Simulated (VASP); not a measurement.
# Cu3O2 (I4/mmm) in VASP: single point with PBEsol

Aim: the single point of Cu3O2 with PBEsol.

Everything below comes from runs of VASP 6.6.1. Logs are shortened: lines on timing, memory, paths and dates and some standing lists are left out, and cuts for length are marked.

**1. The cell of the first run**

The structure is tetragonal, space group I4/mmm (No. 139). Conventional cell: a = 3.969 Å, b = 3.969 Å, c = 7.261 Å, α = 90.00°, β = 90.00°, γ = 90.00°. Within 2.4 Å of Cu (site symmetry -4m2) lie 2 O at 1.82 Å. Cu (site symmetry 4/mmm) has 4 O at 1.98 Å and 8 Cu at 2.69 Å within 2.7 Å. Within 2.4 Å of O (site symmetry mmm) lie 4 Cu at 1.82 to 1.98 Å.

**2. Single point, PBEsol**

File INCAR:

```
SYSTEM = Cu3O2
ALGO = Normal ; EDIFF = 1E-6
ENCUT = 520 ; GGA = PS
ISIF = 2 ; ISMEAR = 0
LASPH = .True. ; LCHARG = .True.
LELF = .True. ; LREAL = .False.
LVHAR = .True. ; LWAVE = .False.
NBANDS = 30 ; NELM = 100
PREC = Accurate ; SIGMA = 0.15
```

File KPOINTS:

```
k-points
0
Gamma
  16 16 16
  0 0 0
```

File POSCAR:

```
Cu3O2
1.0
   -1.9846860491      1.9846860491      3.6304514900
    1.9846860491     -1.9846860491      3.6304514900
    1.9846860491      1.9846860491     -3.6304514900
Cu O
3 2
Direct
    0.2500000000      0.7500000000      0.5000000000
    0.7500000000      0.2500000000      0.5000000000
    0.0000000000      0.0000000000      0.0000000000
    0.0000000000      0.5000000000      0.5000000000
    0.5000000000      0.0000000000      0.5000000000
```

Potentials or basis: VASP PAW PBE potentials, release 64 (Cu, O).

On the command line:

```console
> cat potpaw_PBE.64/Cu/POTCAR potpaw_PBE.64/O/POTCAR > POTCAR
> mpirun -np 1 vasp_std > vasp.out
```

OUTCAR:

```text
SYSTEM = Cu3O2
   EDIFF = 1E-6
   ENCUT = 520
   GGA = PS
   ISIF = 2
   ISMEAR = 0
   LASPH = .True.
   LREAL = .False.
   NELM = 100
   PREC = Accurate

 ion  position               nearest neighbor table
   1  0.250  0.750  0.500-   4 1.82   5 1.82   3 2.69   3 2.69   3 2.69   3 2.69
   2  0.750  0.250  0.500-   4 1.82   5 1.82   3 2.69   3 2.69   3 2.69   3 2.69
   3  0.000  0.000  0.000-   4 1.98   5 1.98   4 1.98   5 1.98   2 2.69   1 2.69   1 2.69   2 2.69
                             2 2.69   1 2.69   1 2.69   2 2.69
   4  0.000  0.500  0.500-   1 1.82   2 1.82   3 1.98   3 1.98
   5  0.500  0.000  0.500-   1 1.82   2 1.82   3 1.98   3 1.98

  LATTYP: Found a body centered tetragonal cell.
 ALAT       =     3.9693720982
 C/A-ratio  =     1.8292321305

  Lattice vectors:

 A1 = (  -1.9846860491,   1.9846860491,   3.6304514900)
 A2 = (   1.9846860491,  -1.9846860491,   3.6304514900)
 A3 = (   1.9846860491,   1.9846860491,  -3.6304514900)

Analysis of symmetry for initial positions (statically):
=====================================================================
 Subroutine PRICEL returns:
 Original cell was already a primitive cell.

 Routine SETGRP: Setting up the symmetry group for a
 body centered tetragonal supercell.

 Subroutine GETGRP returns: Found 16 space group operations
 (whereof 16 operations were pure point group operations)
 out of a pool of 16 trial point group operations.

The static configuration has the point symmetry D_4h.

Analysis of symmetry for dynamics (positions and initial velocities):
=====================================================================
 Subroutine PRICEL returns:
 Original cell was already a primitive cell.

 Routine SETGRP: Setting up the symmetry group for a
 body centered tetragonal supercell.

 Subroutine GETGRP returns: Found 16 space group operations
 (whereof 16 operations were pure point group operations)
 out of a pool of 16 trial point group operations.

The dynamic configuration has the point symmetry D_4h.

 Subroutine INISYM returns: Found 16 space group operations
 (whereof 16 operations are pure point group operations),
 and found     1 'primitive' translations

----------------------------------------------------------------------------------------

                                     Primitive cell

  volume of cell :      57.2011

  direct lattice vectors                    reciprocal lattice vectors
    -1.984686049  1.984686049  3.630451490     0.000000000  0.251929014  0.137723917
     1.984686049 -1.984686049  3.630451490     0.251929014  0.000000000  0.137723917
     1.984686049  1.984686049 -3.630451490     0.251929014  0.251929014  0.000000000

  length of vectors
     4.588914408  4.588914408  4.588914408     0.287116885  0.287116885  0.356281429

  position of ions in fractional coordinates (direct lattice)
     0.250000000  0.750000000  0.500000000
     0.750000000  0.250000000  0.500000000
     0.000000000  0.000000000  0.000000000
     0.000000000  0.500000000  0.500000000
     0.500000000  0.000000000  0.500000000

  ion indices of the primitive-cell ions
   primitive index   ion index
                 1           1
                 2           2
                 3           3
                 4           4
                 5           5

----------------------------------------------------------------------------------------

 KPOINTS: k-points

Automatic generation of k-mesh.
 Grid dimensions read from file:
 generate k-points for:   16   16   16

 Generating k-lattice:

  Cartesian coordinates                     Fractional coordinates (reciprocal lattice)
     0.000000000  0.015745563  0.008607745     0.062500000  0.000000000  0.000000000
     0.015745563  0.000000000  0.008607745     0.000000000  0.062500000  0.000000000
     0.015745563  0.015745563  0.000000000     0.000000000  0.000000000  0.062500000

  Length of vectors
     0.017944805  0.017944805  0.022267589

  Shift w.r.t. Gamma in fractional coordinates (k-lattice)
     0.000000000  0.000000000  0.000000000

 Subroutine IBZKPT returns following result:
 ===========================================

 Found    349 irreducible k-points:

 Following reciprocal coordinates:
            Coordinates               Weight
  0.000000  0.000000  0.000000      1.000000
  0.062500  0.000000 -0.000000      8.000000
  0.125000  0.000000 -0.000000      8.000000
  0.187500  0.000000 -0.000000      8.000000
  0.250000  0.000000 -0.000000      8.000000
  0.312500  0.000000 -0.000000      8.000000
[... 16 lines left out ...]
 -0.125000  0.062500  0.000000     16.000000
 -0.062500  0.062500  0.000000      4.000000
 [... further k-points ...]
   k-points           NKPTS =    349   k-points in BZ     NKDIM =    349   number of bands    NBANDS=     30
   number of dos      NEDOS =    301   number of ions     NIONS =      5
   total plane-waves  NPLWV =  46656
   dimension x,y,z NGX =    36 NGY =   36 NGZ =   36
   dimension x,y,z NGXF=    72 NGYF=   72 NGZF=   72
   ions per type =               3   2
   NGX,Y,Z   is equivalent  to a cutoff of  13.04, 13.04, 13.04 a.u.
   NGXF,Y,Z  is equivalent  to a cutoff of  26.08, 26.08, 26.08 a.u.
 SYSTEM =  Cu3O2
   PREC   = accura    normal or accurate (medium, high low for compatibility)
   ISTART =      0    job   : 0-new  1-cont  2-samecut
   ICHARG =      2    charge: 1-file 2-atom 10-const
   ISPIN  =      1    spin polarized calculation?
   LNONCOLLINEAR =      F non collinear calculations
   LSORBIT =      F    spin-orbit coupling
   LASPH  =      T    aspherical Exc in radial PAW
   ENCUT  =  520.0 eV  38.22 Ry    6.18 a.u.   8.53  8.53  8.53*2*pi/ulx,y,z
   NELM   =    100;   NELMIN=  2; NELMDL= -5     # of ELM steps
   EDIFF  = 0.1E-05   stopping-criterion for ELM
   LREAL  =      F    real-space projection
   EDIFFG = 0.1E-04   stopping-criterion for IOM
   NSW    =      0    number of steps for IOM
   IBRION =     -1    ionic relax: 0-MD 1-quasi-New 2-CG
   NFREE  =      0    steps in history (QN), initial steepest desc. (CG)
   ISIF   =      2    stress and relaxation
   ISYM   =      2    0-nonsym 1-usesym 2-fastsym
   POTIM  = 0.5000    time-step for ionic-motion
   TEBEG  =    0.0;   TEEND  =   0.0 temperature during run
   PSTRESS=    0.0 pullay stress
   NELECT =      45.0000    total number of electrons
   NUPDOWN=      -1.0000    fix difference up-down
   EMIN   =  10.00;   EMAX   =-10.00  energy-range for DOS
   EFERMI =   0.00;   METHOD = LEGACY
   ISMEAR =     0;   SIGMA  =   0.15  broadening in eV -4-tet -1-fermi 0-gaus
   EFERMI_NEDOS =   21; number of points for ismear=-14 and -15
   IALGO  =     38    algorithm
   IMIX   =      4    mixing-type and parameters
     AMIX     =   0.40;   BMIX     =  1.00
     AMIX_MAG =   1.60;   BMIX_MAG =  1.00
  volume/ion in A,a.u.               =      11.44        77.20
  Fermi-wavevector in a.u.,A,eV,Ry     =   1.511278  2.855901 31.075162  2.283960
  Thomas-Fermi vector in A             =   2.621356
   LORBIT       =      0    0 simple, 1 ext, 2 COOP (PROOUT), +10 PAW based schemes
   GGA     = PS    functional components
   LHFCALC =     F    Hartree Fock is set to
   AEXX    =    0.0000 exact exchange contribution
   IVDW    =     0    specifies the selected vdW correction
   LEPSILON=     F    determine dielectric tensor
   LRPA    =     F    only Hartree local field effects (RPA)
 non-spin polarized calculation
 Gauss-broadening in eV      SIGMA  =   0.15
  energy-cutoff  :      520.00
  volume of cell :       57.20
 maximum number of plane-waves:      1571
 NGX is ok and might be reduce to    36

 number of electron      44.9999999 magnetization

 Free energy of the ion-electron system (eV)
  ---------------------------------------------------
  ext. energy  EPLUGINS =         0.00000000
  ---------------------------------------------------
  free energy    TOTEN  =       -24.99279185 eV

  energy without entropy =      -24.97197810  energy(sigma->0) =      -24.98238497

 E-fermi :   4.8001     XC(G=0): -11.6955

 val. band max:        4.7948998484   @ k =   0.1875   0.0625  -0.0000
 cond. band min:       4.8002793682   @ k =  -0.3750   0.4375   0.2500
 fundamental gap:      0.0053795198
 Fermi energy:         4.8000687344

 k-point     1 :       0.0000    0.0000    0.0000
  band No.  band energies     occupation
      1     -14.6646      2.00000
      2     -13.2742      2.00000
      3      -2.1166      2.00000
      4      -1.1402      2.00000
      5      -1.1402      2.00000
      6      -0.5287      2.00000
[... 22 lines left out ...]
     29      15.7313      0.00000
     30      15.9612      0.00000

 k-point     2 :       0.0625    0.0000   -0.0000
  band No.  band energies     occupation
      1     -14.6491      2.00000
      2     -13.2843      2.00000
      3      -2.1105      2.00000
      4      -1.1767      2.00000
      5      -1.1248      2.00000
      6      -0.5840      2.00000
[... 22 lines left out ...]
     29      15.4902      0.00000
     30      16.3104      0.00000

 k-point     3 :       0.1250    0.0000   -0.0000
  band No.  band energies     occupation
      1     -14.6030      2.00000
      2     -13.3148      2.00000
      3      -2.0924      2.00000
      4      -1.2805      2.00000
      5      -1.0790      2.00000
      6      -0.7104      2.00000
[... 22 lines left out ...]
     29      15.3203      0.00000
     30      16.7875      0.00000

 k-point     4 :       0.1875    0.0000   -0.0000
  band No.  band energies     occupation
      1     -14.5291      2.00000
      2     -13.3651      2.00000
      3      -2.0621      2.00000
      4      -1.4348      2.00000
      5      -1.0040      2.00000
      6      -0.8676      2.00000
[... 616 lines left out ...]
     29      15.6955      0.00000
     30      16.3078      0.00000

 k-point    23 :      -0.1250    0.0625    0.0000
  band No.  band energies     occupation
      1     -14.6029      2.00000
      2     -13.3079      2.00000
      3      -2.1596      2.00000
      4      -1.3162      2.00000
      5      -1.0973      2.00000
      6      -0.5742      2.00000
[... 22 lines left out ...]
     29      15.7177      0.00000
     30      16.4213      0.00000

 k-point    24 :      -0.0625    0.0625    0.0000
  band No.  band energies     occupation
      1     -14.6412      2.00000
      2     -13.2861      2.00000
      3      -2.1416      2.00000
      4      -1.2120      2.00000
      5      -1.1273      2.00000
      6      -0.5271      2.00000
[... 22 lines left out ...]
     29      15.8417      0.00000
     30      16.0346      0.00000

 [... further k-points ...]

------------------------ aborting loop because EDIFF is reached ----------------------------------------

  FORCE on cell =-STRESS in cart. coord.  units (eV):
  Direction    XX          YY          ZZ          XY          YZ          ZX
  --------------------------------------------------------------------------------------
  -------------------------------------------------------------------------------------
  Total        0.1882097      0.1882097      0.6026725      0.0000000     -0.0000000      0.0000000
  in kB        5.2716716      5.2716716     16.8805937      0.0000000     -0.0000000      0.0000000
  external PRESSURE =       9.1413123 kB  Pullay stress =       0.0000000 kB

 VOLUME and BASIS-vectors are now :
 -----------------------------------------------------------------------------
  energy-cutoff  :      520.00
  volume of cell :       57.20
      direct lattice vectors                 reciprocal lattice vectors
    -1.984686049  1.984686049  3.630451490     0.000000000  0.251929014  0.137723917
     1.984686049 -1.984686049  3.630451490     0.251929014  0.000000000  0.137723917
     1.984686049  1.984686049 -3.630451490     0.251929014  0.251929014  0.000000000

 POSITION                                       TOTAL-FORCE (eV/Angst)
 -----------------------------------------------------------------------------------
      1.98469      0.00000      1.81523         0.000000     -0.000000      0.000000
      0.00000      1.98469      1.81523        -0.000000      0.000000     -0.000000
      0.00000      0.00000      0.00000         0.000000     -0.000000      0.000000
      1.98469      0.00000      0.00000         0.000000     -0.000000      0.000000
      0.00000      1.98469      0.00000         0.000000     -0.000000      0.000000
 -----------------------------------------------------------------------------------
    total drift:                                0.000000      0.000000      0.000000

  FREE ENERGIE OF THE ION-ELECTRON SYSTEM (eV)
  ---------------------------------------------------
  free  energy   TOTEN  =       -24.9927918512 eV

  energy  without entropy=      -24.9719780956  energy(sigma->0) =      -24.98238497
```

Wall time 9.9 min (1 thread of Intel Xeon Platinum 8488C (Sapphire Rapids), shared host); peak memory 0.57 GiB.

Results:

| Quantity | Value |
| --- | --- |
| Free energy | -24.9928 eV |
| Pressure | 0.9 GPa |
| Band gap on the k mesh | zero (an odd number of electrons rules out a gap without spin polarisation) |

Stress tensor (GPa, compression positive):
```
0.53 0.00 0.00
0.00 0.53 0.00
0.00 0.00 1.69
```

Caveat: the PAW data sets were made with another functional, which shifts forces and pressure a little. With open d or f shells a metallic result of PBEsol can be an artefact of self-interaction; +U or a hybrid may open a gap.
